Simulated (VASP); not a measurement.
# Ti2CO2 in VASP: single point with r2SCAN+rVV10

Aim: the single point of Ti2CO2 with r2SCAN+rVV10.

All numbers are computed with VASP 6.6.1; they aren't measurements. Logs are shortened: lines on timing, memory, paths and dates and some standing lists are left out, and cuts for length are marked.

## Step 1: The cell of the first run

The cell holds a slab with vacuum, 5 atoms: a = 3.046 Å, b = 3.046 Å, c = 22.600 Å, α = 90.00°, β = 90.00°, γ = 120.00°.

## Step 2: Single point, r2SCAN+rVV10

The input, POSCAR:

```
Ti2CO2
1.0
    3.0455690678      0.0000000000      0.0000000000
   -1.5227845339      2.6375401817      0.0000000000
    0.0000000000      0.0000000000     22.6000000000
O Ti C
2 2 1
Direct
    0.0000000000      0.0000000000      0.4720110235
    0.6666666667      0.3333333333      0.6651616598
    0.6666666667      0.3333333333      0.5110306071
    0.0000000000      0.0000000000      0.6261153269
    0.3333333333      0.6666666667      0.5685350594
```

The input, INCAR.step1:

```
ALGO = Normal ; DIPOL = 0.5 0.5 0.569
EDIFF = 1E-5 ; ENCUT = 580
GGA = PE ; GGA_COMPAT = F
IDIPOL = 3 ; ISMEAR = 0
LASPH = T ; LCHARG = F
LDIPOL = T ; LREAL = F
LWAVE = T ; NBANDS = 28
NELM = 120 ; NELMDL = -8
PREC = Accurate ; SIGMA = 0.04
```

The input, INCAR.step2:

```
ALGO = Normal ; BPARAM = 11.95
CPARAM = 0.0093 ; DIPOL = 0.5 0.5 0.569
EDIFF = 1E-6 ; ENCUT = 580
GGA_COMPAT = F ; IDIPOL = 3
ISIF = 2 ; ISMEAR = 0
ISTART = 1 ; IVDW_NL = 2
LASPH = T ; LCHARG = F
LDIPOL = T ; LMIXTAU = T
LREAL = F ; LUSE_VDW = T
LWAVE = F ; METAGGA = R2SCAN
NBANDS = 28 ; NELM = 120
PREC = Accurate ; SIGMA = 0.04
```

The input, KPOINTS:

```
k-points
0
Gamma
  12 12 1
```

Potentials or basis: VASP PAW PBE potentials, release 64 (O, Ti_sv, C).

Launch:

```sh
cat potpaw_PBE.64/O/POTCAR potpaw_PBE.64/Ti_sv/POTCAR potpaw_PBE.64/C/POTCAR > POTCAR
cp INCAR.step1 INCAR
mpirun -np 1 vasp_std > vasp.out
cp INCAR.step2 INCAR
mpirun -np 1 vasp_std > vasp.out
```

OUTCAR:

```text
BPARAM = 11.95
   EDIFF = 1E-6
   ENCUT = 580
   ISIF = 2
   ISMEAR = 0
   ISTART = 1
   IVDW_NL = 2
   LASPH = T
   LREAL = F
   METAGGA = R2SCAN
   NELM = 120
   PREC = Accurate

 ion  position               nearest neighbor table
   1  0.000  0.000  0.472-   3 1.97   3 1.97   3 1.97
   2  0.667  0.333  0.665-   4 1.97   4 1.97   4 1.97
   3  0.667  0.333  0.511-   1 1.97   1 1.97   1 1.97   5 2.19   5 2.19   5 2.19
   4  0.000  0.000  0.626-   2 1.97   2 1.97   2 1.97   5 2.19   5 2.19   5 2.19
   5  0.333  0.667  0.569-   3 2.19   3 2.19   3 2.19   4 2.19   4 2.19   4 2.19

  LATTYP: Found a hexagonal cell.
 ALAT       =     3.0455690678
 C/A-ratio  =     7.4206164749

  Lattice vectors:

 A1 = (   3.0455690678,   0.0000000000,   0.0000000000)
 A2 = (  -1.5227845339,   2.6375401817,   0.0000000000)
 A3 = (   0.0000000000,   0.0000000000,  22.6000000000)

Analysis of symmetry for initial positions (statically):
=====================================================================
 Subroutine PRICEL returns:
 Original cell was already a primitive cell.

 Routine SETGRP: Setting up the symmetry group for a
 hexagonal supercell.

 Subroutine GETGRP returns: Found  6 space group operations
 (whereof  6 operations were pure point group operations)
 out of a pool of 24 trial point group operations.

The static configuration has the point symmetry C_3v.

Analysis of symmetry for dynamics (positions and initial velocities):
=====================================================================
 Subroutine PRICEL returns:
 Original cell was already a primitive cell.

 Routine SETGRP: Setting up the symmetry group for a
 hexagonal supercell.

 Subroutine GETGRP returns: Found  6 space group operations
 (whereof  6 operations were pure point group operations)
 out of a pool of 24 trial point group operations.

The dynamic configuration has the point symmetry C_3v.

 Subroutine INISYM returns: Found  6 space group operations
 (whereof  6 operations are pure point group operations),
 and found     1 'primitive' translations

----------------------------------------------------------------------------------------

                                     Primitive cell

  volume of cell :     181.5415

  direct lattice vectors                    reciprocal lattice vectors
     3.045569068  0.000000000  0.000000000     0.328345862  0.189570572  0.000000000
[... 95 lines left out ...]
   TEBEG  =    0.0;   TEEND  =   0.0 temperature during run
   PSTRESS=    0.0 pullay stress
   NELECT =      40.0000    total number of electrons
   NUPDOWN=      -1.0000    fix difference up-down
   EMIN   =  10.00;   EMAX   =-10.00  energy-range for DOS
   EFERMI =   0.00;   METHOD = LEGACY
   ISMEAR =     0;   SIGMA  =   0.04  broadening in eV -4-tet -1-fermi 0-gaus
   EFERMI_NEDOS =   21; number of points for ismear=-14 and -15
   IALGO  =     38    algorithm
   IMIX   =      4    mixing-type and parameters
     AMIX     =   0.40;   BMIX     =  1.00
     AMIX_MAG =   1.60;   BMIX_MAG =  1.00
  volume/ion in A,a.u.               =      36.31       245.02
  Fermi-wavevector in a.u.,A,eV,Ry     =   0.988787  1.868537 13.302418  0.977700
  Thomas-Fermi vector in A             =   2.120339
   LORBIT       =      0    0 simple, 1 ext, 2 COOP (PROOUT), +10 PAW based schemes
   METAGGA = R2SCAN    functional components
   LHFCALC =     F    Hartree Fock is set to
   AEXX    =    0.0000 exact exchange contribution
   IVDW_NL    =     2    kernel type
   BPARAM     =11.9500
   IVDW    =     0    specifies the selected vdW correction
   LEPSILON=     F    determine dielectric tensor
   LRPA    =     F    only Hartree local field effects (RPA)
 non-spin polarized calculation
 Gauss-broadening in eV      SIGMA  =   0.04
  energy-cutoff  :      580.00
  volume of cell :      181.54
 maximum number of plane-waves:      5820
 NGX is ok and might be reduce to    24
   NGX = 11   NGY = 11   NGZ = 89

 dipolmoment           0.000000      0.000000      0.000033 electrons x Angstroem

 number of electron      40.0000002 magnetization

 dipolmoment           0.000000      0.000000     -0.000035 electrons x Angstroem

 Free energy of the ion-electron system (eV)
  ---------------------------------------------------
  ext. energy  EPLUGINS =         0.00000000
  ---------------------------------------------------
  free energy    TOTEN  =       -57.96173163 eV

  energy without entropy =      -57.96173163  energy(sigma->0) =      -57.96173163

 E-fermi :  -1.9120     XC(G=0):  -3.9631

 val. band max:       -2.0843328127   @ k =   0.0000   0.0000   0.0000
 cond. band min:      -1.4442200868   @ k =   0.5000   0.0000   0.0000
 fundamental gap:      0.6401127258
 Fermi energy:        -1.9120068097

 k-point     1 :       0.0000    0.0000    0.0000
  band No.  band energies     occupation
      1     -62.1436      2.00000
      2     -62.1165      2.00000
      3     -37.4510      2.00000
      4     -37.2530      2.00000
      5     -37.1464      2.00000
      6     -37.1464      2.00000
[... 578 lines left out ...]
     27       2.1925      0.00000
     28       2.1983      0.00000

------------------------ aborting loop because EDIFF is reached ----------------------------------------

 vacuum level on the upper side and lower side of the slab       (xc-potential included)        -0.074        -0.088

  FORCE on cell =-STRESS in cart. coord.  units (eV):
  Direction    XX          YY          ZZ          XY          YZ          ZX
  --------------------------------------------------------------------------------------
  -------------------------------------------------------------------------------------
  Total       -1.5740310     -1.5740310      0.1806881     -0.0000000      0.0000000     -0.0000000
  in kB      -13.8914594    -13.8914594      1.5946451     -0.0000000      0.0000000     -0.0000000
  external PRESSURE =      -8.7294246 kB  Pullay stress =       0.0000000 kB

 VOLUME and BASIS-vectors are now :
 -----------------------------------------------------------------------------
  energy-cutoff  :      580.00
  volume of cell :      181.54
      direct lattice vectors                 reciprocal lattice vectors
     3.045569068  0.000000000  0.000000000     0.328345862  0.189570572  0.000000000
    -1.522784534  2.637540182  0.000000000     0.000000000  0.379141143  0.000000000
     0.000000000  0.000000000 22.600000000     0.000000000  0.000000000  0.044247788

 POSITION                                       TOTAL-FORCE (eV/Angst)
 -----------------------------------------------------------------------------------
      0.00000      0.00000     10.66745        -0.000000     -0.000000     -0.095922
      1.52278      0.87918     15.03265        -0.000000      0.000000      0.080453
      1.52278      0.87918     11.54929         0.000000     -0.000000      0.033353
      0.00000      0.00000     14.15021        -0.000000     -0.000000     -0.038754
     -0.00000      1.75836     12.84889         0.000000     -0.000000      0.020870
 -----------------------------------------------------------------------------------
    total drift:                               -0.000000      0.000000      0.003609

  FREE ENERGIE OF THE ION-ELECTRON SYSTEM (eV)
  ---------------------------------------------------
  free  energy   TOTEN  =       -57.9617316320 eV

  energy  without entropy=      -57.9617316320  energy(sigma->0) =      -57.96173163

 vacuum level on the upper side and lower side of the slab         3.872         3.860
```

Run time: 13 min. Hardware: 1 thread of Intel Xeon (Emerald Rapids), shared host; peak memory 0.78 GiB.

Results:

| Quantity | Value |
| --- | --- |
| Free energy | -57.9617 eV |
| Largest force | 0.096 eV/Å |
| Band gap on the k mesh | 0.64 eV (least direct gap 0.86 eV) |

Forces in eV/Å, atoms in the order of the input:
```
O    0.000  0.000 -0.096
O    0.000  0.000  0.080
Ti   0.000  0.000  0.033
Ti   0.000  0.000 -0.039
C    0.000  0.000  0.021
```

Caveat: the PAW data sets were made with another functional, which shifts forces and pressure a little.
